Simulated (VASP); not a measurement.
# Rb2NbSb2 (I4/mmm) in VASP: single point with PBE

Aim: the single point of Rb2NbSb2 with PBE.

Everything below comes from runs of VASP 6.6.1. Logs are shortened: lines on timing, memory, paths and dates and some standing lists are left out, and cuts for length are marked.

**1. The cell of the first run**

Symmetry: I4/mmm, No. 139, tetragonal system. Conventional cell: a = 6.187 Å, b = 6.187 Å, c = 9.437 Å, α = 90.00°, β = 90.00°, γ = 90.00°. Within 3.8 Å of Rb (site symmetry 4mm) lie 1 Rb at 2.85 Å and 4 Sb at 3.23 Å and 1 Nb at 3.29 Å. Nb (site symmetry 4/mmm) has 2 Rb at 3.29 Å and 8 Sb at 3.89 Å within 4.3 Å. Within 4.4 Å of Sb (site symmetry -4m2) lie 4 Rb at 3.23 Å and 4 Nb at 3.89 Å and 4 Sb at 4.37 Å.

**2. Single point, PBE**

INCAR

```
PREC = Accurate
ENCUT = 590
EDIFF = 1E-6
ISMEAR = 0
SIGMA = 0.1
LREAL = False
LASPH = True
NELM = 300
ALGO = All
ISIF = 2
LWAVE = False
LCHARG = True
GGA = PE
LVHAR = True
NBANDS = 28
GGA_COMPAT = False
ISEARCH = 1
KPAR = 4
```

KPOINTS

```
Automatic mesh
0
Gamma
  10 10 10
```

POSCAR

```
Rb2NbSb2
1.0
   -3.0935177877      3.0935177877      4.7185996541
    3.0935177877     -3.0935177877      4.7185996541
    3.0935177877      3.0935177877     -4.7185996541
Rb Nb Sb
2 1 2
Direct
    0.6509935751      0.6509935751      0.0000000000
    0.3490064249      0.3490064249      0.0000000000
    0.0000000000      0.0000000000      0.0000000000
    0.2500000000      0.7500000000      0.5000000000
    0.7500000000      0.2500000000      0.5000000000
```

Potentials or basis: VASP PAW PBE potentials, release 64 (Rb_sv, Nb_sv, Sb).

Run with:

```sh
$ cat potpaw_PBE.64/Rb_sv/POTCAR potpaw_PBE.64/Nb_sv/POTCAR potpaw_PBE.64/Sb/POTCAR > POTCAR
$ mpirun -np 4 vasp_std > vasp.out
```

OUTCAR:

```text
PREC = Accurate
   ENCUT = 590
   EDIFF = 1E-6
   ISMEAR = 0
   LREAL = False
   LASPH = True
   NELM = 300
   ISIF = 2
   GGA = PE

 ion  position               nearest neighbor table
   1  0.651  0.651  0.000-   2 2.85   5 3.23   4 3.23   4 3.23   5 3.23   3 3.29   2 4.76   2 4.76
                             2 4.76   2 4.76
   2  0.349  0.349  0.000-   1 2.85   4 3.23   5 3.23   4 3.23   5 3.23   3 3.29   1 4.76   1 4.76
                             1 4.76   1 4.76
   3  0.000  0.000  0.000-   1 3.29   2 3.29
   4  0.250  0.750  0.500-   2 3.23   1 3.23   2 3.23   1 3.23
   5  0.750  0.250  0.500-   2 3.23   1 3.23   2 3.23   1 3.23

 -----------------------------------------------------------------------------
|                                                                             |
|           W    W    AA    RRRRR   N    N  II  N    N   GGGG   !!!           |
|           W    W   A  A   R    R  NN   N  II  NN   N  G    G  !!!           |
|           W    W  A    A  R    R  N N  N  II  N N  N  G       !!!           |
|           W WW W  AAAAAA  RRRRR   N  N N  II  N  N N  G  GGG   !            |
|           WW  WW  A    A  R   R   N   NN  II  N   NN  G    G                |
|           W    W  A    A  R    R  N    N  II  N    N   GGGG   !!!           |
|                                                                             |
|     The distance between some ions is very small. Please check the          |
|     nearest-neighbor list in the OUTCAR file.                               |
|     I HOPE YOU KNOW WHAT YOU ARE DOING!                                     |
|                                                                             |
 -----------------------------------------------------------------------------

  LATTYP: Found a body centered tetragonal cell.
 ALAT       =     6.1870355754
 C/A-ratio  =     1.5253184167

  Lattice vectors:

 A1 = (  -3.0935177877,   3.0935177877,   4.7185996541)
 A2 = (   3.0935177877,  -3.0935177877,   4.7185996541)
 A3 = (   3.0935177877,   3.0935177877,  -4.7185996541)

Analysis of symmetry for initial positions (statically):
=====================================================================
 Subroutine PRICEL returns:
 Original cell was already a primitive cell.

 Routine SETGRP: Setting up the symmetry group for a
 body centered tetragonal supercell.

 Subroutine GETGRP returns: Found 16 space group operations
 (whereof 16 operations were pure point group operations)
 out of a pool of 16 trial point group operations.

The static configuration has the point symmetry D_4h.

Analysis of symmetry for dynamics (positions and initial velocities):
=====================================================================
 Subroutine PRICEL returns:
 Original cell was already a primitive cell.

 Routine SETGRP: Setting up the symmetry group for a
 body centered tetragonal supercell.

 Subroutine GETGRP returns: Found 16 space group operations
 (whereof 16 operations were pure point group operations)
 out of a pool of 16 trial point group operations.

The dynamic configuration has the point symmetry D_4h.

 Subroutine INISYM returns: Found 16 space group operations
 (whereof 16 operations are pure point group operations),
 and found     1 'primitive' translations

----------------------------------------------------------------------------------------

                                     Primitive cell

  volume of cell :     180.6252

  direct lattice vectors                    reciprocal lattice vectors
    -3.093517788  3.093517788  4.718599654     0.000000000  0.161628293  0.105963641
     3.093517788 -3.093517788  4.718599654     0.161628293  0.000000000  0.105963641
     3.093517788  3.093517788 -4.718599654     0.161628293  0.161628293  0.000000000

  length of vectors
     6.434662952  6.434662952  6.434662952     0.193266651  0.193266651  0.228576924

  position of ions in fractional coordinates (direct lattice)
     0.650993575  0.650993575  0.000000000
     0.349006425  0.349006425  0.000000000
     0.000000000  0.000000000  0.000000000
     0.250000000  0.750000000  0.500000000
     0.750000000  0.250000000  0.500000000

  ion indices of the primitive-cell ions
   primitive index   ion index
                 1           1
                 2           2
                 3           3
                 4           4
                 5           5

----------------------------------------------------------------------------------------

 KPOINTS: Automatic mesh

Automatic generation of k-mesh.
 Grid dimensions read from file:
 generate k-points for:   10   10   10

 Generating k-lattice:

  Cartesian coordinates                     Fractional coordinates (reciprocal lattice)
     0.000000000  0.016162829  0.010596364     0.100000000  0.000000000 -0.000000000
     0.016162829  0.000000000  0.010596364     0.000000000  0.100000000 -0.000000000
     0.016162829  0.016162829  0.000000000     0.000000000  0.000000000  0.100000000

  Length of vectors
     0.019326665  0.019326665  0.022857692

  Shift w.r.t. Gamma in fractional coordinates (k-lattice)
     0.000000000  0.000000000  0.000000000

 Subroutine IBZKPT returns following result:
 ===========================================

 Found    102 irreducible k-points:

 Following reciprocal coordinates:
            Coordinates               Weight
  0.000000  0.000000  0.000000      1.000000
  0.100000  0.000000  0.000000      8.000000
  0.200000  0.000000  0.000000      8.000000
  0.300000  0.000000  0.000000      8.000000
  0.400000 -0.000000  0.000000      8.000000
  0.500000 -0.000000  0.000000      4.000000
[... 16 lines left out ...]
  0.300000  0.300000  0.000000      8.000000
  0.400000  0.300000  0.000000     16.000000
 [... further k-points ...]
   k-points           NKPTS =    102   k-points in BZ     NKDIM =    102   number of bands    NBANDS=     28
   number of dos      NEDOS =    301   number of ions     NIONS =      5
   total plane-waves  NPLWV = 157464
   dimension x,y,z NGX =    54 NGY =   54 NGZ =   54
   dimension x,y,z NGXF=   108 NGYF=  108 NGZF=  108
   ions per type =               2   1   2
   NGX,Y,Z   is equivalent  to a cutoff of  13.95, 13.95, 13.95 a.u.
   NGXF,Y,Z  is equivalent  to a cutoff of  27.90, 27.90, 27.90 a.u.
 SYSTEM =  unknown system
   PREC   = accura    normal or accurate (medium, high low for compatibility)
   ISTART =      0    job   : 0-new  1-cont  2-samecut
   ICHARG =      2    charge: 1-file 2-atom 10-const
   ISPIN  =      1    spin polarized calculation?
   LNONCOLLINEAR =      F non collinear calculations
   LSORBIT =      F    spin-orbit coupling
   LASPH  =      T    aspherical Exc in radial PAW
   ENCUT  =  590.0 eV  43.36 Ry    6.59 a.u.  12.74 12.74 12.74*2*pi/ulx,y,z
   NELM   =    300;   NELMIN=  2; NELMDL= -5     # of ELM steps
   EDIFF  = 0.1E-05   stopping-criterion for ELM
   LREAL  =      F    real-space projection
   EDIFFG = 0.1E-04   stopping-criterion for IOM
   NSW    =      0    number of steps for IOM
   IBRION =     -1    ionic relax: 0-MD 1-quasi-New 2-CG
   NFREE  =      0    steps in history (QN), initial steepest desc. (CG)
   ISIF   =      2    stress and relaxation
   ISYM   =      2    0-nonsym 1-usesym 2-fastsym
   POTIM  = 0.5000    time-step for ionic-motion
   TEBEG  =    0.0;   TEEND  =   0.0 temperature during run
   PSTRESS=    0.0 pullay stress
   NELECT =      41.0000    total number of electrons
   NUPDOWN=      -1.0000    fix difference up-down
   EMIN   =  10.00;   EMAX   =-10.00  energy-range for DOS
   EFERMI =   0.00;   METHOD = LEGACY
   ISMEAR =     0;   SIGMA  =   0.10  broadening in eV -4-tet -1-fermi 0-gaus
   EFERMI_NEDOS =   21; number of points for ismear=-14 and -15
   IALGO  =     58    algorithm
   IMIX   =      4    mixing-type and parameters
     AMIX     =   0.40;   BMIX     =  1.00
     AMIX_MAG =   1.60;   BMIX_MAG =  1.00
  volume/ion in A,a.u.               =      36.13       243.78
  Fermi-wavevector in a.u.,A,eV,Ry     =   0.998642  1.887160 13.568908  0.997287
  Thomas-Fermi vector in A             =   2.130880
   LORBIT       =      0    0 simple, 1 ext, 2 COOP (PROOUT), +10 PAW based schemes
   GGA     = PE    functional components
   LHFCALC =     F    Hartree Fock is set to
   AEXX    =    0.0000 exact exchange contribution
   IVDW    =     0    specifies the selected vdW correction
   LEPSILON=     F    determine dielectric tensor
   LRPA    =     F    only Hartree local field effects (RPA)
 non-spin polarized calculation
 Gauss-broadening in eV      SIGMA  =   0.10
  energy-cutoff  :      590.00
  volume of cell :      180.63
 maximum number of plane-waves:      5955
 NGX is ok and might be reduce to    54

 number of electron      41.0000001 magnetization

 Free energy of the ion-electron system (eV)
  ---------------------------------------------------
  ext. energy  EPLUGINS =         0.00000000
  ---------------------------------------------------
  free energy    TOTEN  =       -13.81904882 eV

  energy without entropy =      -13.73679774  energy(sigma->0) =      -13.77792328

 E-fermi :   3.2787     XC(G=0):  -8.6245

 val. band max:        3.2793366848   @ k =   0.5000   0.3000   0.0000
 cond. band min:       3.2793376342   @ k =  -0.2000  -0.4000   0.1000
 fundamental gap:      0.0000009494
 Fermi energy:         3.2786979439

 k-point     1 :       0.0000    0.0000    0.0000
  band No.  band energies     occupation
      1     -52.5612      2.00000
      2     -28.5861      2.00000
      3     -28.5861      2.00000
      4     -28.5409      2.00000
      5     -24.0151      2.00000
      6     -23.6167      2.00000
[... 20 lines left out ...]
     27       5.9937      0.00000
     28       5.9949      0.00000

 k-point     2 :       0.1000    0.0000    0.0000
  band No.  band energies     occupation
      1     -52.5612      2.00000
      2     -28.5861      2.00000
      3     -28.5861      2.00000
      4     -28.5409      2.00000
      5     -24.0144      2.00000
      6     -23.6174      2.00000
[... 674 lines left out ...]
 k-point    24 :       0.4000    0.3000    0.0000
  band No.  band energies     occupation
      1     -52.5612      2.00000
      2     -28.5862      2.00000
      3     -28.5861      2.00000
      4     -28.5410      2.00000
      5     -24.0077      2.00000
      6     -23.6240      2.00000
[... 20 lines left out ...]
     27       6.8231      0.00000
     28       7.2311      0.00000

 [... further k-points ...]

------------------------ aborting loop because EDIFF is reached ----------------------------------------

  FORCE on cell =-STRESS in cart. coord.  units (eV):
  Direction    XX          YY          ZZ          XY          YZ          ZX
  --------------------------------------------------------------------------------------
  -------------------------------------------------------------------------------------
  Total        0.0095461      0.0095461      0.1033576      0.0000000      0.0000000      0.0000000
  in kB        0.0846756      0.0846756      0.9167999      0.0000000      0.0000000      0.0000000
  external PRESSURE =       0.3620504 kB  Pullay stress =       0.0000000 kB

 VOLUME and BASIS-vectors are now :
 -----------------------------------------------------------------------------
  energy-cutoff  :      590.00
  volume of cell :      180.63
      direct lattice vectors                 reciprocal lattice vectors
    -3.093517788  3.093517788  4.718599654     0.000000000  0.161628293  0.105963641
     3.093517788 -3.093517788  4.718599654     0.161628293  0.000000000  0.105963641
     3.093517788  3.093517788 -4.718599654     0.161628293  0.161628293  0.000000000

 POSITION                                       TOTAL-FORCE (eV/Angst)
 -----------------------------------------------------------------------------------
      0.00000      0.00000      6.14356         0.000000      0.000000      0.022641
      0.00000      0.00000      3.29364        -0.000000     -0.000000     -0.022641
      0.00000      0.00000      0.00000        -0.000000     -0.000000      0.000000
      3.09352     -0.00000      2.35930        -0.000000     -0.000000     -0.000000
     -0.00000      3.09352      2.35930        -0.000000     -0.000000      0.000000
 -----------------------------------------------------------------------------------
    total drift:                                0.000000      0.000000     -0.000000

  FREE ENERGIE OF THE ION-ELECTRON SYSTEM (eV)
  ---------------------------------------------------
  free  energy   TOTEN  =       -13.8190488155 eV

  energy  without entropy=      -13.7367965912  energy(sigma->0) =      -13.77792270
```

Wall time 12 min (4 MPI ranks of Intel Xeon Platinum 8259CL at 2.50GHz (Skylake/Cascade Lake), shared host); peak memory 1.4 GiB.

What came out:

```
Free energy            : -13.8190 eV
Pressure               : 0.0 GPa
Largest force          : 0.023 eV/Å
Band gap on the k mesh : zero (an odd number of electrons rules out a gap without spin polarisation)
```

Forces on the atoms (eV/Å):
```
Rb   0.000  0.000  0.023
Rb   0.000  0.000 -0.023
Nb   0.000  0.000  0.000
Sb   0.000  0.000  0.000
Sb   0.000  0.000  0.000
```

Levels at points of the mesh, in eV from the Fermi level:
| k point | band 18 | band 19 | band 20 | band 21 | band 22 | band 23 |
| --- | --- | --- | --- | --- | --- | --- |
| (0.00, 0.00, 0.00) | -0.37 | -0.12 | -0.11 | 0.21 | 0.23 | 0.23 |
| (0.50, 0.00, 0.00) | -1.12 | -0.92 | -0.76 | -0.01 | 0.09 | 0.22 |
| (0.50, 0.50, 0.00) | -0.77 | -0.58 | -0.17 | -0.02 | 0.19 | 0.23 |
| (0.50, 0.50, 0.50) | -0.54 | -0.54 | -0.23 | 0.08 | 0.25 | 0.50 |

Caveat: spin-orbit coupling is left out, which moves the levels of the heavy elements.
